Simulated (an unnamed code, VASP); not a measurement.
## CaMg2As6 in VASP and in the unnamed code

```xyz
9
Lattice="0.0000 4.4980 4.4980 4.4980 0.0000 4.4980 4.4980 4.4980 0.0000" Properties=species:S:1:pos:R:3 pbc="T T T"
Ca    0.0000    0.0000    0.0000
Mg    6.7470    6.7470    6.7470
Mg    2.2490    2.2490    2.2490
As    4.4980    6.8157    4.4980
As    4.4980    4.4980    2.1803
As    4.4980    4.4980    6.8157
As    4.4980    2.1803    4.4980
As    6.8157    4.4980    4.4980
As    2.1803    4.4980    4.4980
```

Change from the starting cell: species swapped into the K2MoCl6 type (Fm-3m, No. 225).

Alike in both runs: task relaxation of cell and atoms; functional PBE; k mesh 4 × 4 × 4; occupations gaussian, width 0.1 eV; no spin polarisation.

|  | VASP | unnamed code |
| --- | --- | --- |
| version | VASP 6.6.1 | unnamed code |
| potentials or method | VASP PAW PBE potentials, release 64 (Ca_sv, Mg, As) | scalar-relativistic, plane waves, PAW |
| plane-wave cutoff (eV) | 600 | 420 |
| valence electrons in the cell | 44 | 120 |

VASP gave:

- gap on the k mesh at the Fermi level, each at its own relaxed structure (eV): none
- relaxed volume (Å³/atom): 23.72
- relaxed length of the cell vector where the two differ most in proportion (Å): 6.708

What did the unnamed code give for the same quantities?

gap on the k mesh at the Fermi level, each at its own relaxed structure (eV): none; relaxed volume (Å³/atom): 23.61; relaxed length of the cell vector where the two differ most in proportion (Å): 6.698.

A gap of «none» marks a metal or a gap that the smearing closes. VASP's potentials hold 44 valence electrons a cell and the unnamed code's 120, so a difference there can come from the potentials and not from the codes.

Noted on VASP's run: the volume moved by over 15 %.

Run times:

- unnamed code: 62 s of wall time on 1 thread of an Arm Neoverse V1, started by `dft run input.yaml --threads 1 --pin off --max-ram 2048MiB --backend cpu --events-out ev --progress --plain --runs-dir out`.

Each run was timed once on a shared host, so it is rough. The unnamed code's time covers its whole relaxation, of 7 steps. The unnamed code was a development build. These times show the scale of the cost.
